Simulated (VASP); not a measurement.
A run of VASP 6.6.1 is set up as follows.

INCAR

```
SYSTEM = TaGaGe2Se5
  PREC = Accurate
  ENCUT = 500
  EDIFF = 1E-6
  ISMEAR = 0
  SIGMA = 0.1
  LREAL = .FALSE.
  LASPH = .TRUE.
  NELM = 120
  ALGO = Normal
  ISIF = 2
  LWAVE = .FALSE.
  LCHARG = .FALSE.
  GGA = PE
  NBANDS = 51
  GGA_COMPAT = .FALSE.
```

KPOINTS

```
Automatic mesh
0
G
  4 4 2
  0 0 0
```

The input POSCAR:

```
TaGaGe2Se5
1.0
    4.6633828600      0.0000000000      0.0000000000
    0.0000000000      4.6633828600      0.0000000000
    0.0000000000      0.0000000000      9.1605438600
Ta Ga Ge Se
1 1 2 5
Direct
    0.5000000000      0.5000000000      0.5000000000
    0.5000000000      0.5000000000      0.0000000000
    0.0000000000      0.0000000000      0.2658470000
    0.0000000000      0.0000000000      0.7341530000
    0.0000000000      0.5000000000      0.6805449700
    0.5000000000      0.0000000000      0.6805449700
    0.0000000000      0.5000000000      0.3194550300
    0.5000000000      0.0000000000      0.3194550300
    0.0000000000      0.0000000000      0.0000000000
```

Potentials or basis: VASP PAW PBE potentials, release 64 (Ta_pv, Ga_d, Ge_d, Se).

Command:

```console
$ cat potpaw_PBE.64/Ta_pv/POTCAR potpaw_PBE.64/Ga_d/POTCAR potpaw_PBE.64/Ge_d/POTCAR potpaw_PBE.64/Se/POTCAR > POTCAR
$ mpirun -np 1 vasp_std > vasp.out
```

Problem. Estimate the pressure.

Solution. 8.1 GPa.

Problem. What does it give for the largest force?

Solution. 1.301 eV/Å.

Problem. Estimate the band gap on the k mesh.

Solution. Zero (bands 41 and 42 overlap by 0.38 eV).

Forces on the atoms (eV/Å):
```
Ta   0.000  0.000  0.000
Ga   0.000  0.000  0.000
Ge   0.000  0.000 -0.906
Ge   0.000  0.000  0.906
Se   0.000  0.000 -1.301
Se   0.000  0.000 -1.301
Se   0.000  0.000  1.301
Se   0.000  0.000  1.301
Se   0.000  0.000  0.000
```

Caveat: the stress differs along the axes, from 4 to 10 GPa; spin-orbit coupling is left out, which moves the levels of the heavy elements; forces of over 1 eV/Å act on the atoms, so gaps and moduli don't describe the material at rest.

Run time: the PBE single point behind this (9 atoms in its input) took 2.6 min on one MPI rank of Intel Xeon 8481C. The host was shared, so the time is rough.
